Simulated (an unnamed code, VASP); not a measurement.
NaH in VASP and in the unnamed code

Contents of INCAR:

```
SYSTEM = NaH
  PREC = Accurate
  ENCUT = 500
  EDIFF = 1E-7
  ISMEAR = 0
  SIGMA = 0.02
  LREAL = .False.
  LASPH = .True.
  NELM = 120
  ALGO = Normal
  ISIF = 3
  LWAVE = .False.
  LCHARG = .False.
  GGA = PE
  IBRION = 2
  NSW = 100
  EDIFFG = -0.01
  GGA_COMPAT = .False.
  NELMIN = 4
```

KPOINTS

```
regular mesh
0
Gamma
  12 12 2
  0 0 0
```

The input POSCAR:

```
NaH
1.0
    3.3767465075      0.0000000000      0.0000000000
   -1.6883732537      2.9243482576      0.0000000000
    0.0000000000      0.0000000000     11.4895439031
Na H
4 4
Direct
    0.6666666667      0.3333333333      0.8780795698
    0.3333333333      0.6666666667      0.1219204302
    0.3333333333      0.6666666667      0.3780795698
    0.6666666667      0.3333333333      0.6219204302
    0.0000000000      0.0000000000      0.0000000000
    0.0000000000      0.0000000000      0.5000000000
    0.6666666667      0.3333333333      0.2500000000
    0.3333333333      0.6666666667      0.7500000000
```

Input for the unnamed code:

```yaml
crystal:
  lattice:
    - [3.3767465075, 0.0, 0.0]
    - [-1.6883732537, 2.9243482576, 0.0]
    - [0.0, 0.0, 11.4895439031]
  atoms:
    - { symbol: Na, position: [0.6666666667, 0.3333333333, 0.8780795698] }
    - { symbol: Na, position: [0.3333333333, 0.6666666667, 0.1219204302] }
    - { symbol: Na, position: [0.3333333333, 0.6666666667, 0.3780795698] }
    - { symbol: Na, position: [0.6666666667, 0.3333333333, 0.6219204302] }
    - { symbol: H, position: [0.0, 0.0, 0.0] }
    - { symbol: H, position: [0.0, 0.0, 0.5] }
    - { symbol: H, position: [0.6666666667, 0.3333333333, 0.25] }
    - { symbol: H, position: [0.3333333333, 0.6666666667, 0.75] }
basis:
  ecutwfc: 420
kpoints:
  mp_grid: { grid: [12, 12, 2] }
hamiltonian:
  xc: pbe
scf:
  occupations: { method: gaussian, width: 0.02 }
output:
  forces: true
  stress: true
  eigenvalues: true
relax:
  adjacent_minimum: "off"
  f_tol: 0.01
  max_steps: 80
  cell: { stress_tol: 0.05 }
```

Alike in both runs: task relaxation of cell and atoms; functional PBE; k mesh 12 × 12 × 2; occupations gaussian, width 0.02 eV; no spin polarisation.

|  | VASP | unnamed code |
| --- | --- | --- |
| version | VASP 6.6.1 | unnamed code |
| potentials or method | VASP PAW PBE potentials, release 64 (Na_pv, H) | scalar-relativistic, plane waves, PAW |
| plane-wave cutoff (eV) | 500 | 420 |
| valence electrons in the cell | 32 | 40 |

```csv
,VASP,unnamed code,unnamed code less VASP
"gap on the k mesh at the Fermi level, each at its own relaxed structure (eV)",3.53,3.53,+0.002
relaxed volume (Å³/atom),14.18,14.18,0.000
relaxed length of the cell vector where the two differ most in proportion (Å),3.377,3.377,0.0000
```

VASP's potentials hold 32 valence electrons a cell and the unnamed code's 40, so a difference there can come from the potentials and not from the codes.

Noted on VASP's run: the relaxation stopped at its first step, so nothing moved.

How long it took:

- unnamed code: 10 s of wall time on 1 thread of an Arm Neoverse V1, started by `dft run input.yaml --threads 1 --pin off --max-ram 2560MiB --backend cpu --events-out ev --progress --plain --runs-dir out`.

Each run was timed once on a host shared with other jobs, which can slow it. The unnamed code's time covers its whole relaxation, of 2 steps. The unnamed code was a development build. These times show the scale of the cost.
